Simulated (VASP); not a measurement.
# W (Im-3m) in VASP: single point with PBE

Aim: the single point of W with PBE.

All numbers are computed with VASP 6.6.1; they aren't measurements. Logs are shortened: lines on timing, memory, paths and dates and some standing lists are left out, and cuts for length are marked.

## 1. The cell of the first run

The structure is cubic, space group Im-3m (No. 229). Conventional cell: a = 3.184 Å, b = 3.184 Å, c = 3.184 Å, α = 90.00°, β = 90.00°, γ = 90.00°. W (site symmetry m-3m) has 14 W at 2.76 to 3.18 Å within 3.6 Å.

## 2. Single point, PBE

Contents of INCAR:

```
SYSTEM = W
PREC = Accurate
ENCUT = 500
EDIFF = 1E-6
ISMEAR = 0
SIGMA = 0.1
LREAL = .False.
LASPH = .True.
NELM = 120
ALGO = Normal
ISIF = 2
LWAVE = .False.
LCHARG = .True.
GGA = PE
LELF = .True.
LVHAR = .True.
NBANDS = 13
GGA_COMPAT = .False.
```

Contents of KPOINTS:

```
regular mesh
0
Gamma
  18 18 18
  0 0 0
```

Contents of POSCAR:

```
W
1.0
   -1.5918580605      1.5918580605      1.5918580605
    1.5918580605     -1.5918580605      1.5918580605
    1.5918580605      1.5918580605     -1.5918580605
W
1
Direct
    0.0000000000      0.0000000000      0.0000000000
```

Potentials or basis: VASP PAW PBE potentials, release 64 (W_sv).

On the command line:

```console
$ cat potpaw_PBE.64/W_sv/POTCAR > POTCAR
$ mpirun -np 1 vasp_std > vasp.out
```

OUTCAR:

```text
SYSTEM = W
   PREC = Accurate
   ENCUT = 500
   EDIFF = 1E-6
   ISMEAR = 0
   LREAL = .False.
   LASPH = .True.
   NELM = 120
   ISIF = 2
   GGA = PE

 ion  position               nearest neighbor table
   1  0.000  0.000  0.000-

  LATTYP: Found a body centered cubic cell.
 ALAT       =     3.1837161210

  Lattice vectors:

 A1 = (  -1.5918580605,   1.5918580605,   1.5918580605)
 A2 = (   1.5918580605,  -1.5918580605,   1.5918580605)
 A3 = (   1.5918580605,   1.5918580605,  -1.5918580605)

Analysis of symmetry for initial positions (statically):
=====================================================================
 Subroutine PRICEL returns:
 Original cell was already a primitive cell.

 Routine SETGRP: Setting up the symmetry group for a
 body centered cubic supercell.

 Subroutine GETGRP returns: Found 48 space group operations
 (whereof 48 operations were pure point group operations)
 out of a pool of 48 trial point group operations.

The static configuration has the point symmetry O_h .

Analysis of symmetry for dynamics (positions and initial velocities):
=====================================================================
 Subroutine PRICEL returns:
 Original cell was already a primitive cell.

 Routine SETGRP: Setting up the symmetry group for a
 body centered cubic supercell.

 Subroutine GETGRP returns: Found 48 space group operations
 (whereof 48 operations were pure point group operations)
 out of a pool of 48 trial point group operations.

The dynamic configuration has the point symmetry O_h .

 Subroutine INISYM returns: Found 48 space group operations
 (whereof 48 operations are pure point group operations),
 and found     1 'primitive' translations

----------------------------------------------------------------------------------------

                                     Primitive cell

  volume of cell :      16.1352

  direct lattice vectors                    reciprocal lattice vectors
    -1.591858060  1.591858060  1.591858060     0.000000000  0.314098356  0.314098356
     1.591858060 -1.591858060  1.591858060     0.314098356  0.000000000  0.314098356
     1.591858060  1.591858060 -1.591858060     0.314098356  0.314098356  0.000000000

[... 78 lines left out ...]
   LASPH  =      T    aspherical Exc in radial PAW
   ENCUT  =  500.0 eV  36.75 Ry    6.06 a.u.   5.03  5.03  5.03*2*pi/ulx,y,z
   NELM   =    120;   NELMIN=  2; NELMDL= -5     # of ELM steps
   EDIFF  = 0.1E-05   stopping-criterion for ELM
   LREAL  =      F    real-space projection
   EDIFFG = 0.1E-04   stopping-criterion for IOM
   NSW    =      0    number of steps for IOM
   IBRION =     -1    ionic relax: 0-MD 1-quasi-New 2-CG
   NFREE  =      0    steps in history (QN), initial steepest desc. (CG)
   ISIF   =      2    stress and relaxation
   ISYM   =      2    0-nonsym 1-usesym 2-fastsym
   POTIM  = 0.5000    time-step for ionic-motion
   TEBEG  =    0.0;   TEEND  =   0.0 temperature during run
   PSTRESS=    0.0 pullay stress
   NELECT =      14.0000    total number of electrons
   NUPDOWN=      -1.0000    fix difference up-down
   EMIN   =  10.00;   EMAX   =-10.00  energy-range for DOS
   EFERMI =   0.00;   METHOD = LEGACY
   ISMEAR =     0;   SIGMA  =   0.10  broadening in eV -4-tet -1-fermi 0-gaus
   EFERMI_NEDOS =   21; number of points for ismear=-14 and -15
   IALGO  =     38    algorithm
   IMIX   =      4    mixing-type and parameters
     AMIX     =   0.40;   BMIX     =  1.00
     AMIX_MAG =   1.60;   BMIX_MAG =  1.00
  volume/ion in A,a.u.               =      16.14       108.89
  Fermi-wavevector in a.u.,A,eV,Ry     =   1.561444  2.950702 33.172479  2.438108
  Thomas-Fermi vector in A             =   2.664509
   LORBIT       =      0    0 simple, 1 ext, 2 COOP (PROOUT), +10 PAW based schemes
   GGA     = PE    functional components
   LHFCALC =     F    Hartree Fock is set to
   AEXX    =    0.0000 exact exchange contribution
   IVDW    =     0    specifies the selected vdW correction
   LEPSILON=     F    determine dielectric tensor
   LRPA    =     F    only Hartree local field effects (RPA)
 non-spin polarized calculation
 Gauss-broadening in eV      SIGMA  =   0.10
  energy-cutoff  :      500.00
  volume of cell :       16.14
 maximum number of plane-waves:       420
   NGX =  9   NGY =  9   NGZ =  9

 number of electron      14.0000000 magnetization

 Free energy of the ion-electron system (eV)
  ---------------------------------------------------
  ext. energy  EPLUGINS =         0.00000000
  ---------------------------------------------------
  free energy    TOTEN  =       -12.95107999 eV

  energy without entropy =      -12.94750700  energy(sigma->0) =      -12.94929350

 E-fermi :  11.1874     XC(G=0): -13.5400

 val. band max:       11.1832962071   @ k =  -0.2778   0.3333   0.2222
 cond. band min:      11.1995624258   @ k =   0.5000   0.5000   0.2222
 fundamental gap:      0.0162662187
 Fermi energy:        11.1874328592

 k-point     1 :       0.0000    0.0000    0.0000
  band No.  band energies     occupation
      1     -63.0132      2.00000
      2     -26.6011      2.00000
      3     -26.6011      2.00000
      4     -26.6011      2.00000
      5       1.6497      2.00000
      6       9.9916      2.00000
      7       9.9916      2.00000
      8       9.9916      2.00000
      9      13.4104      0.00000
     10      13.4104      0.00000
     11      25.6647      0.00000
     12      25.6647      0.00000
     13      25.6647      0.00000
[... 354 lines left out ...]
  band No.  band energies     occupation
      1     -62.8892      2.00000
      2     -27.7406      2.00000
      3     -27.0299      2.00000
      4     -26.6610      2.00000
      5       5.4550      2.00000
      6       7.8546      2.00000
      7      10.5750      2.00000
      8      13.1764      0.00000
      9      14.4706      0.00000
     10      17.4635      0.00000
     11      21.8627      0.00000
     12      23.6646      0.00000
     13      27.7455      0.00000

 [... further k-points ...]
[... 5 lines left out ...]
  --------------------------------------------------------------------------------------
  -------------------------------------------------------------------------------------
  Total        0.0433484      0.0433484      0.0433484      0.0000000      0.0000000      0.0000000
  in kB        4.3043840      4.3043840      4.3043840      0.0000000      0.0000000      0.0000000
  external PRESSURE =       4.3043840 kB  Pullay stress =       0.0000000 kB

 VOLUME and BASIS-vectors are now :
 -----------------------------------------------------------------------------
  energy-cutoff  :      500.00
  volume of cell :       16.14
      direct lattice vectors                 reciprocal lattice vectors
    -1.591858060  1.591858060  1.591858060     0.000000000  0.314098356  0.314098356
     1.591858060 -1.591858060  1.591858060     0.314098356  0.000000000  0.314098356
     1.591858060  1.591858060 -1.591858060     0.314098356  0.314098356  0.000000000

 POSITION                                       TOTAL-FORCE (eV/Angst)
 -----------------------------------------------------------------------------------
      0.00000      0.00000      0.00000         0.000000      0.000000     -0.000000
 -----------------------------------------------------------------------------------
    total drift:                                0.000000     -0.000000      0.000000

  FREE ENERGIE OF THE ION-ELECTRON SYSTEM (eV)
  ---------------------------------------------------
  free  energy   TOTEN  =       -12.9510799916 eV

  energy  without entropy=      -12.9475070020  energy(sigma->0) =      -12.94929350
```

OSZICAR:

```text
N       E                     dE             d eps       ncg     rms          rms(c)
DAV:   1     0.816496458926E+02    0.81650E+02   -0.73358E+03  5102   0.119E+03
DAV:   2    -0.120013965309E+02   -0.93651E+02   -0.90062E+02  5755   0.309E+02
DAV:   3    -0.135770361505E+02   -0.15756E+01   -0.15701E+01  5550   0.390E+01
DAV:   4    -0.135833113832E+02   -0.62752E-02   -0.62751E-02  5645   0.273E+00
DAV:   5    -0.135833644932E+02   -0.53110E-04   -0.53110E-04  5625   0.236E-01    0.202E+01
DAV:   6    -0.130819875656E+02    0.50138E+00   -0.42452E-01  5260   0.870E+00    0.798E+00
DAV:   7    -0.129549348089E+02    0.12705E+00   -0.21822E-01  5640   0.592E+00    0.674E-01
DAV:   8    -0.129511537684E+02    0.37810E-02   -0.45027E-03  5145   0.878E-01    0.985E-02
DAV:   9    -0.129510858514E+02    0.67917E-04   -0.13374E-04  5775   0.145E-01    0.423E-02
DAV:  10    -0.129510795721E+02    0.62793E-05   -0.18282E-05  5385   0.586E-02    0.133E-03
DAV:  11    -0.129510799916E+02   -0.41947E-06   -0.36027E-07  3640   0.754E-03
   1 F= -.12951080E+02 E0= -.12949293E+02  d E =-.357299E-02
```

Run time: 15 s. Hardware: 1 thread of Intel Xeon 8481C, shared host; peak memory 0.15 GiB.

Results:

| Property | Result |
| --- | --- |
| Free energy | -12.9511 eV |
| Pressure | 0.4 GPa |
| Band gap on the k mesh | zero (bands 7 and 8 overlap by 6.24 eV) |

Caveat: spin-orbit coupling is left out, which moves the levels of the heavy elements.
